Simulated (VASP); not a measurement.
# BiS7 in VASP: notebook

The runs below take BiS7 through single point, with PBE.

Everything below comes from runs of VASP 6.6.1. Logs are shortened: lines on timing, memory, paths and dates and some standing lists are left out, and cuts for length are marked.

## (1) The cell of the first run

Symmetry: I4/mmm, No. 139, tetragonal system. The conventional cell has a = 6.618 Å, b = 6.618 Å, c = 6.559 Å, α = 90.00°, β = 90.00°, γ = 90.00°. Bi (site symmetry 4/mmm) has 14 S at 2.86 to 3.31 Å within 3.8 Å. S (site symmetry 2/m) has 2 Bi at 2.86 Å and 12 S at 2.86 to 3.31 Å within 3.8 Å. Within 3.8 Å of S (site symmetry mmm) lie 12 S at 2.86 to 3.31 Å and 2 Bi at 3.31 Å. S (site symmetry 4/mmm) has 12 S at 2.86 to 3.31 Å and 2 Bi at 3.28 Å within 3.8 Å.

The cell was generated, and may not be a known phase.

## (2) Single point, PBE

INCAR

```
SYSTEM = BiS7
PREC = Accurate
ENCUT = 500
EDIFF = 1E-6
ISMEAR = 0
SIGMA = 0.2
LREAL = .FALSE.
LASPH = .TRUE.
NELM = 120
ALGO = Normal
ISIF = 2
LWAVE = .FALSE.
LCHARG = .FALSE.
GGA = PE
NBANDS = 38
GGA_COMPAT = .FALSE.
```

KPOINTS

```
regular mesh
0
G
  3 3 3
  0 0 0
```

POSCAR

```
BiS7
1.0
   -3.3090476394      3.3090476394      3.2796308231
    3.3090476394     -3.3090476394      3.2796308231
    3.3090476394      3.3090476394     -3.2796308231
Bi S
1 7
Direct
    0.5000000000      0.5000000000      0.0000000000
    0.5000000000      0.5000000000      0.5000000000
    0.0000000000      0.0000000000      0.5000000000
    0.5000000000      0.0000000000      0.0000000000
    0.0000000000      0.5000000000      0.0000000000
    0.5000000000      0.0000000000      0.5000000000
    0.0000000000      0.5000000000      0.5000000000
    0.0000000000      0.0000000000      0.0000000000
```

Potentials or basis: VASP PAW PBE potentials, release 64 (Bi_d, S).

Run with:

```sh
$ cat potpaw_PBE.64/Bi_d/POTCAR potpaw_PBE.64/S/POTCAR > POTCAR
$ mpirun -np 1 vasp_std > vasp.out
```

OUTCAR:

```text
SYSTEM = BiS7
   PREC = Accurate
   ENCUT = 500
   EDIFF = 1E-6
   ISMEAR = 0
   LREAL = .FALSE.
   LASPH = .TRUE.
   NELM = 120
   ISIF = 2
   GGA = PE

 ion  position               nearest neighbor table
   1  0.500  0.500  0.000-   2 2.86   3 2.86   4 2.86   5 2.86   2 2.86   4 2.86   5 2.86   3 2.86
                             8 3.28   8 3.28   7 3.31   7 3.31   6 3.31   6 3.31
   2  0.500  0.500  0.500-   1 2.86   1 2.86
   3  0.000  0.000  0.500-   1 2.86   1 2.86
   4  0.500  0.000  0.000-   1 2.86   1 2.86
   5  0.000  0.500  0.000-   1 2.86   1 2.86
   6  0.500  0.000  0.500-   1 3.31   1 3.31
   7  0.000  0.500  0.500-   1 3.31   1 3.31
   8  0.000  0.000  0.000-   1 3.28   1 3.28

  LATTYP: Found a body centered tetragonal cell.
 ALAT       =     6.6180952788
 C/A-ratio  =     0.9911101865

  Lattice vectors:

 A1 = (  -3.3090476394,   3.3090476394,   3.2796308231)
 A2 = (   3.3090476394,  -3.3090476394,   3.2796308231)
 A3 = (   3.3090476394,   3.3090476394,  -3.2796308231)

Analysis of symmetry for initial positions (statically):
=====================================================================
 Subroutine PRICEL returns:
 Original cell was already a primitive cell.

 Routine SETGRP: Setting up the symmetry group for a
 body centered tetragonal supercell.

 Subroutine GETGRP returns: Found 16 space group operations
 (whereof 16 operations were pure point group operations)
 out of a pool of 16 trial point group operations.

The static configuration has the point symmetry D_4h.

Analysis of symmetry for dynamics (positions and initial velocities):
=====================================================================
 Subroutine PRICEL returns:
 Original cell was already a primitive cell.

 Routine SETGRP: Setting up the symmetry group for a
 body centered tetragonal supercell.

 Subroutine GETGRP returns: Found 16 space group operations
 (whereof 16 operations were pure point group operations)
 out of a pool of 16 trial point group operations.

The dynamic configuration has the point symmetry D_4h.

 Subroutine INISYM returns: Found 16 space group operations
 (whereof 16 operations are pure point group operations),
 and found     1 'primitive' translations

[... 90 lines left out ...]
   NSW    =      0    number of steps for IOM
   IBRION =     -1    ionic relax: 0-MD 1-quasi-New 2-CG
   NFREE  =      0    steps in history (QN), initial steepest desc. (CG)
   ISIF   =      2    stress and relaxation
   ISYM   =      2    0-nonsym 1-usesym 2-fastsym
   POTIM  = 0.5000    time-step for ionic-motion
   TEBEG  =    0.0;   TEEND  =   0.0 temperature during run
   PSTRESS=    0.0 pullay stress
   NELECT =      57.0000    total number of electrons
   NUPDOWN=      -1.0000    fix difference up-down
   EMIN   =  10.00;   EMAX   =-10.00  energy-range for DOS
   EFERMI =   0.00;   METHOD = LEGACY
   ISMEAR =     0;   SIGMA  =   0.20  broadening in eV -4-tet -1-fermi 0-gaus
   EFERMI_NEDOS =   21; number of points for ismear=-14 and -15
   IALGO  =     38    algorithm
   IMIX   =      4    mixing-type and parameters
     AMIX     =   0.40;   BMIX     =  1.00
     AMIX_MAG =   1.60;   BMIX_MAG =  1.00
  volume/ion in A,a.u.               =      17.96       121.17
  Fermi-wavevector in a.u.,A,eV,Ry     =   1.203011  2.273360 19.690821  1.447234
  Thomas-Fermi vector in A             =   2.338776
   LORBIT       =      0    0 simple, 1 ext, 2 COOP (PROOUT), +10 PAW based schemes
   GGA     = PE    functional components
   LHFCALC =     F    Hartree Fock is set to
   AEXX    =    0.0000 exact exchange contribution
   IVDW    =     0    specifies the selected vdW correction
   LEPSILON=     F    determine dielectric tensor
   LRPA    =     F    only Hartree local field effects (RPA)
 non-spin polarized calculation
 Gauss-broadening in eV      SIGMA  =   0.20
  energy-cutoff  :      500.00
  volume of cell :      143.65
 maximum number of plane-waves:      3663
 NGX is ok and might be reduce to    42

 number of electron      56.9999990 magnetization

 Free energy of the ion-electron system (eV)
  ---------------------------------------------------
  ext. energy  EPLUGINS =         0.00000000
  ---------------------------------------------------
  free energy    TOTEN  =       -26.00636208 eV

  energy without entropy =      -25.83779489  energy(sigma->0) =      -25.92207849

 E-fermi :   7.3096     XC(G=0): -10.9016

 val. band max:        7.3080922552   @ k =  -0.3333   0.3333   0.0000
 cond. band min:       7.3703989737   @ k =   0.3333   0.3333   0.0000
 fundamental gap:      0.0623067185
 Fermi energy:         7.3095935563

 k-point     1 :       0.0000    0.0000    0.0000
  band No.  band energies     occupation
      1     -16.1180      2.00000
      2     -16.1180      2.00000
      3     -16.1166      2.00000
      4     -16.1010      2.00000
      5     -16.0984      2.00000
      6      -8.7012      2.00000
[... 235 lines left out ...]
     37       9.8059      0.00000
     38      13.0527      0.00000

------------------------ aborting loop because EDIFF is reached ----------------------------------------

  FORCE on cell =-STRESS in cart. coord.  units (eV):
  Direction    XX          YY          ZZ          XY          YZ          ZX
  --------------------------------------------------------------------------------------
  -------------------------------------------------------------------------------------
  Total       -0.3939167     -0.3939167      0.3567399      0.0000000      0.0000000      0.0000000
  in kB       -4.3936351     -4.3936351      3.9789755      0.0000000      0.0000000      0.0000000
  external PRESSURE =      -1.6027649 kB  Pullay stress =       0.0000000 kB

 VOLUME and BASIS-vectors are now :
 -----------------------------------------------------------------------------
  energy-cutoff  :      500.00
  volume of cell :      143.65
      direct lattice vectors                 reciprocal lattice vectors
    -3.309047639  3.309047639  3.279630823     0.000000000  0.151100877  0.152456184
     3.309047639 -3.309047639  3.279630823     0.151100877  0.000000000  0.152456184
     3.309047639  3.309047639 -3.279630823     0.151100877  0.151100877  0.000000000

 POSITION                                       TOTAL-FORCE (eV/Angst)
 -----------------------------------------------------------------------------------
      0.00000      0.00000      3.27963         0.000000     -0.000000      0.000000
      1.65452      1.65452      1.63982        -0.000000      0.000000     -0.000000
      1.65452      1.65452     -1.63982        -0.000000      0.000000     -0.000000
     -1.65452      1.65452      1.63982        -0.000000      0.000000     -0.000000
      1.65452     -1.65452      1.63982        -0.000000      0.000000     -0.000000
      0.00000      3.30905      0.00000        -0.000000      0.000000     -0.000000
      3.30905      0.00000      0.00000        -0.000000      0.000000     -0.000000
      0.00000      0.00000      0.00000        -0.000000      0.000000     -0.000000
 -----------------------------------------------------------------------------------
    total drift:                               -0.000000     -0.000000      0.000000

  FREE ENERGIE OF THE ION-ELECTRON SYSTEM (eV)
  ---------------------------------------------------
  free  energy   TOTEN  =       -26.0063620805 eV

  energy  without entropy=      -25.8377948949  energy(sigma->0) =      -25.92207849
```

stdout:

```text
POSCAR found type information on POSCAR BiS
 POSCAR found :  2 types and       8 ions
 scaLAPACK will be used
 LDA part: xc-table for (Slater+PW92), standard interpolation
 POSCAR, INCAR and KPOINTS ok, starting setup
 FFT: planning ... GRIDC
 FFT: planning ... GRID_SOFT
 FFT: planning ... GRID
 WAVECAR not read
 entering main loop
```

It took 47 s on 1 thread of Intel Xeon (Emerald Rapids), shared host; peak memory 0.25 GiB.

What came out:

```yaml
Free_energy: -26.0064 eV
Pressure: -0.2 GPa
Band_gap_on_the_k_mesh: zero (an odd number of electrons rules out a gap without spin polarisation)
```

Levels at points of the mesh, in eV from the Fermi level:
| k point | band 24 | band 25 | band 26 | band 27 | band 28 | band 29 | band 30 | band 31 | band 32 | band 33 |
| --- | --- | --- | --- | --- | --- | --- | --- | --- | --- | --- |
| (0.00, 0.00, 0.00) | -0.17 | -0.12 | 0.19 | 0.19 | 0.24 | 1.69 | 1.73 | 1.73 | 2.09 | 2.11 |

Caveat: the k points lie up to 0.45 Å⁻¹ apart, too coarse for converged energies and pressures of a metal; spin-orbit coupling is left out, which moves the levels of the heavy elements; an odd number of electrons without spin polarisation forces a metal; a magnetic or distorted state may lie lower.

## (3) Single point, PBE

INCAR

```
SYSTEM = BiS7
PREC = Accurate ; ENCUT = 500
EDIFF = 1E-6 ; ISMEAR = 0
SIGMA = 0.2 ; LREAL = .False.
LASPH = .True. ; NELM = 120
ALGO = Normal ; ISIF = 2
LWAVE = .False. ; LCHARG = .False.
GGA = PE ; NBANDS = 38
GGA_COMPAT = .False.
```

KPOINTS

```
regular mesh
0
Gamma
  3 3 3
  0 0 0
```

POSCAR

```
BiS7
1.0
   -3.2994155181      3.2994155181      3.2994155181
    3.2994155181     -3.2994155181      3.2994155181
    3.2994155181      3.2994155181     -3.2994155181
Bi S
1 7
Direct
    0.0000000000      0.0000000000      0.0000000000
    0.0000000000      0.5000000000      0.5000000000
    0.5000000000      0.0000000000      0.5000000000
    0.5000000000      0.5000000000      0.0000000000
    0.5000000000      0.5000000000      0.5000000000
    0.0000000000      0.0000000000      0.5000000000
    0.0000000000      0.5000000000      0.0000000000
    0.5000000000      0.0000000000      0.0000000000
```

Potentials or basis: VASP PAW PBE potentials, release 64 (Bi_d, S).

Run with:

```sh
$ cat potpaw_PBE.64/Bi_d/POTCAR potpaw_PBE.64/S/POTCAR > POTCAR
$ mpirun -np 1 vasp_std > vasp.out
```

Run time: 37 s. Hardware: 1 thread of Intel Xeon 8481C, shared host; peak memory 0.25 GiB.

The run converged. Its results:

| Property | Result |
| --- | --- |
| Free energy | -26.0087 eV |
| Pressure | -0.2 GPa |
| Band gap on the k mesh | zero (an odd number of electrons rules out a gap without spin polarisation) |

Levels at points of the mesh, in eV from the Fermi level:
| k point | band 26 | band 27 | band 28 | band 29 | band 30 | band 31 |
| --- | --- | --- | --- | --- | --- | --- |
| (0.00, 0.00, 0.00) | 0.20 | 0.20 | 0.20 | 1.72 | 1.72 | 1.72 |

Caveat: the k points lie up to 0.45 Å⁻¹ apart, too coarse for converged energies and pressures of a metal; spin-orbit coupling is left out, which moves the levels of the heavy elements; an odd number of electrons without spin polarisation forces a metal; a magnetic or distorted state may lie lower.

The gap in the log of VASP goes by the Fermi energy; the results here count the filled bands.